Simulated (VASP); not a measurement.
# B2As in VASP: single point with PBE

Aim: the single point of B2As with PBE.

Program: VASP 6.6.1. These are calculated values, not measurements. Logs are shortened: lines on timing, memory, paths and dates and some standing lists are left out, and cuts for length are marked.

## (1) The cell of the first run

The typed cell holds 3 atoms: a = 3.084 Å, b = 3.084 Å, c = 3.822 Å, α = 90.00°, β = 90.00°, γ = 60.00°.

## (2) Single point, PBE

POSCAR reads:

```
B2As
1.0
    1.5419450000      2.6707270000      0.0000000000
   -1.5419450000      2.6707270000      0.0000000000
    0.0000000000      0.0000000000      3.8222930000
As B
1 2
Direct
    0.0000000000      0.0000000000      0.0000000000
    0.3333000000      0.3334000000      0.5000000000
    0.6666000000      0.6667000000      0.5000000000
```

INCAR.step1 reads:

```
SYSTEM = B2As
ALGO = Normal
EDIFF = 1E-6
ENCUT = 420
GGA = PE
GGA_COMPAT = .False.
ISIF = 2
ISMEAR = -1
LASPH = .True.
LCHARG = .True.
LORBIT = 11
LREAL = .False.
LWAVE = .False.
NBANDS = 12
NEDOS = 2001
NELM = 120
PREC = Accurate
SIGMA = 0.0361
```

KPOINTS.step1 reads:

```
k-points
0
Gamma
  12 12 9
  0 0 0
```

INCAR.step2 reads:

```
SYSTEM = B2As
ALGO = Normal
EDIFF = 1E-6
ENCUT = 420
GGA = PE
GGA_COMPAT = .False.
ICHARG = 11
ISIF = 2
ISMEAR = -5
LASPH = .True.
LCHARG = .False.
LORBIT = 11
LREAL = .False.
LWAVE = .False.
NEDOS = 1001
NELM = 120
PREC = Accurate
SIGMA = 0.0361
```

KPOINTS.step2 reads:

```
k-points
0
Gamma
  18 18 14
  0 0 0
```

Potentials or basis: VASP PAW PBE potentials, release 64 (As, B).

The run is started by

```console
$ cat potpaw_PBE.64/As/POTCAR potpaw_PBE.64/B/POTCAR > POTCAR
$ cp INCAR.step1 INCAR
$ cp KPOINTS.step1 KPOINTS
$ mpirun -np 1 vasp_std > vasp.out
$ cp INCAR.step2 INCAR
$ cp KPOINTS.step2 KPOINTS
$ mpirun -np 1 vasp_std > vasp.out
```

OUTCAR:

```text
SYSTEM = B2As
   EDIFF = 1E-6
   ENCUT = 420
   GGA = PE
   ICHARG = 11
   ISIF = 2
   ISMEAR = -5
   LASPH = .True.
   LORBIT = 11
   LREAL = .False.
   NELM = 120
   PREC = Accurate

 ion  position               nearest neighbor table
   1  0.000  0.000  0.000-
   2  0.333  0.333  0.500-   3 1.78   3 1.78   3 1.78
   3  0.667  0.667  0.500-   2 1.78   2 1.78   2 1.78

  LATTYP: Found a hexagonal cell.
 ALAT       =     3.0838899286
 C/A-ratio  =     1.2394388543

  Lattice vectors:

 A1 = (   1.5419450000,  -2.6707270000,   0.0000000000)
 A2 = (   1.5419450000,   2.6707270000,   0.0000000000)
 A3 = (   0.0000000000,   0.0000000000,   3.8222930000)

Analysis of symmetry for initial positions (statically):
=====================================================================
 Subroutine PRICEL returns:
 Original cell was already a primitive cell.

 Routine SETGRP: Setting up the symmetry group for a
 hexagonal supercell.

 Subroutine GETGRP returns: Found  4 space group operations
 (whereof  4 operations were pure point group operations)
 out of a pool of 24 trial point group operations.

The static configuration has the point symmetry C_2v.

Analysis of symmetry for dynamics (positions and initial velocities):
=====================================================================
 Subroutine PRICEL returns:
 Original cell was already a primitive cell.

 Routine SETGRP: Setting up the symmetry group for a
 hexagonal supercell.

 Subroutine GETGRP returns: Found  4 space group operations
 (whereof  4 operations were pure point group operations)
 out of a pool of 24 trial point group operations.

The dynamic configuration has the point symmetry C_2v.

 Subroutine INISYM returns: Found  4 space group operations
 (whereof  4 operations are pure point group operations),
 and found     1 'primitive' translations

----------------------------------------------------------------------------------------

                                     Primitive cell

  volume of cell :      31.4813

  direct lattice vectors                    reciprocal lattice vectors
     1.541945000  2.670727000  0.000000000     0.324265781  0.187214942  0.000000000
    -1.541945000  2.670727000  0.000000000    -0.324265781  0.187214942  0.000000000
[... 101 lines left out ...]
   NUPDOWN=      -1.0000    fix difference up-down
   EMIN   =  10.00;   EMAX   =-10.00  energy-range for DOS
   EFERMI =   0.00;   METHOD = LEGACY
   ISMEAR =    -5;   SIGMA  =   0.04  broadening in eV -4-tet -1-fermi 0-gaus
   EFERMI_NEDOS =   21; number of points for ismear=-14 and -15
   IALGO  =     38    algorithm
   IMIX   =      4    mixing-type and parameters
     AMIX     =   0.40;   BMIX     =  1.00
     AMIX_MAG =   1.60;   BMIX_MAG =  1.00
  volume/ion in A,a.u.               =      10.49        70.82
  Fermi-wavevector in a.u.,A,eV,Ry     =   1.153068  2.178983 18.089843  1.329566
  Thomas-Fermi vector in A             =   2.289715
   LORBIT       =     11    0 simple, 1 ext, 2 COOP (PROOUT), +10 PAW based schemes
   GGA     = PE    functional components
   LHFCALC =     F    Hartree Fock is set to
   AEXX    =    0.0000 exact exchange contribution
   IVDW    =     0    specifies the selected vdW correction
   LEPSILON=     F    determine dielectric tensor
   LRPA    =     F    only Hartree local field effects (RPA)
 non-spin polarized calculation
 Fermi weights with tetrahedron method with Bloechl corrections
  energy-cutoff  :      420.00
  volume of cell :       31.48
 maximum number of plane-waves:       627
 NGX is ok and might be reduce to    24

 number of electron      11.0000000 magnetization

 Free energy of the ion-electron system (eV)
  ---------------------------------------------------
  ext. energy  EPLUGINS =         0.00000000
  ---------------------------------------------------
  free energy    TOTEN  =       -15.89072036 eV

  energy without entropy =      -15.89072036  energy(sigma->0) =      -15.89072036

 E-fermi :   7.3976     XC(G=0): -11.6108

 val. band max:        7.4723497123   @ k =   0.5000   0.2222   0.0000
 cond. band min:       7.2438794535   @ k =  -0.1111   0.3889   0.0000
 fundamental gap:     -0.2284702588
 Fermi energy:         7.3975855515

 k-point     1 :       0.0000    0.0000    0.0000
  band No.  band energies     occupation
      1      -8.5665      2.00000
      2       0.7864      2.00000
      3       0.8178      2.00000
      4       7.1073      2.00000
      5       7.1097      2.00000
      6       9.4303      0.00000
      7       9.4313      0.00000
      8      14.8446      0.00000
      9      15.7424      0.00000
[... 265 lines left out ...]
 k-point    24 :      -0.0556    0.1111    0.0000
  band No.  band energies     occupation
      1      -8.1627      2.00000
      2       1.0302      2.00000
      3       1.2330      2.00000
      4       5.0419      2.00000
      5       5.5990      2.00000
      6       9.1103      0.00000
      7      10.5122      0.00000
      8      14.3550      0.00000
      9      14.5068      0.00000

 [... further k-points ...]

------------------------ aborting loop because EDIFF is reached ----------------------------------------

  FORCE on cell =-STRESS in cart. coord.  units (eV):
  Direction    XX          YY          ZZ          XY          YZ          ZX
  --------------------------------------------------------------------------------------
  -------------------------------------------------------------------------------------
  Total       -0.6520434     -0.6528285      1.6920844      0.0000000      0.0000000      0.0000000
  in kB      -33.1844565    -33.2244171     86.1152895      0.0000000      0.0000000      0.0000000
  external PRESSURE =       6.5688053 kB  Pullay stress =       0.0000000 kB

 VOLUME and BASIS-vectors are now :
 -----------------------------------------------------------------------------
  energy-cutoff  :      420.00
  volume of cell :       31.48
      direct lattice vectors                 reciprocal lattice vectors
     1.541945000  2.670727000  0.000000000     0.324265781  0.187214942  0.000000000
    -1.541945000  2.670727000  0.000000000    -0.324265781  0.187214942  0.000000000
     0.000000000  0.000000000  3.822293000     0.000000000  0.000000000  0.261623062

 POSITION                                       TOTAL-FORCE (eV/Angst)
 -----------------------------------------------------------------------------------
      0.00000      0.00000      0.00000         0.000382      0.000000      0.000000
     -0.00015      1.78057      1.91115        -0.000191     -0.000270      0.000000
     -0.00015      3.56088      1.91115        -0.000191      0.000270      0.000000
 -----------------------------------------------------------------------------------
    total drift:                               -0.000001     -0.000000     -0.000000

  FREE ENERGIE OF THE ION-ELECTRON SYSTEM (eV)
  ---------------------------------------------------
  free  energy   TOTEN  =       -15.8907203613 eV

  energy  without entropy=      -15.8907203613  energy(sigma->0) =      -15.89072036

 total charge

# of ion       s       p       d       tot
------------------------------------------
    1        1.381   1.132   0.085   2.598
    2        0.703   1.132   0.000   1.835
    3        0.703   1.132   0.000   1.835
--------------------------------------------------
tot          2.787   3.397   0.085   6.269
```

OUTCAR.step1:

```text
SYSTEM = B2As
   EDIFF = 1E-6
   ENCUT = 420
   GGA = PE
   ISIF = 2
   ISMEAR = -1
   LASPH = .True.
   LORBIT = 11
   LREAL = .False.
   NELM = 120
[... 587 lines left out ...]
    total drift:                                0.000000      0.000000     -0.000000

  FREE ENERGIE OF THE ION-ELECTRON SYSTEM (eV)
  ---------------------------------------------------
  free  energy   TOTEN  =       -15.8840696710 eV

  energy  without entropy=      -15.8801848338  energy(sigma->0) =      -15.88212725

 total charge

# of ion       s       p       d       tot
------------------------------------------
    1        1.381   1.133   0.085   2.599
    2        0.704   1.131   0.000   1.835
    3        0.704   1.131   0.000   1.835
--------------------------------------------------
tot          2.789   3.395   0.085   6.269
```

Run time: 1.9 min. Hardware: 1 thread of Intel Xeon 8481C, shared host; peak memory 0.29 GiB.

What came out:

```
Valence electrons inside the program's atomic spheres : As 2.60; B 1.83
```

Levels at points of the mesh, in eV from the Fermi level:
| k point | band 1 | band 2 | band 3 | band 4 | band 5 | band 6 | band 7 | band 8 | band 9 |
| --- | --- | --- | --- | --- | --- | --- | --- | --- | --- |
| (0.00, 0.00, 0.00) | -15.96 | -6.61 | -6.58 | -0.29 | -0.29 | 2.03 | 2.03 | 7.45 | 8.34 |
| (0.50, 0.00, 0.00) | -12.17 | -10.20 | -3.92 | -3.70 | -1.84 | -1.21 | -1.18 | 2.96 | 3.65 |
| (0.50, 0.50, 0.00) | -12.17 | -10.20 | -3.92 | -3.70 | -1.84 | -1.21 | -1.18 | 2.96 | 3.65 |
| (0.00, 0.00, 0.50) | -14.27 | -12.79 | -0.07 | -0.06 | 2.18 | 3.47 | 3.47 | 4.04 | 5.87 |
| (0.50, 0.00, 0.50) | -10.62 | -8.71 | -8.39 | -7.33 | -2.63 | 0.73 | 2.36 | 2.45 | 6.49 |
| (0.50, 0.50, 0.50) | -10.62 | -8.72 | -8.39 | -7.33 | -2.63 | 0.73 | 2.35 | 2.45 | 6.49 |

Caveat: an odd number of electrons without spin polarisation forces a metal; a magnetic or distorted state may lie lower.
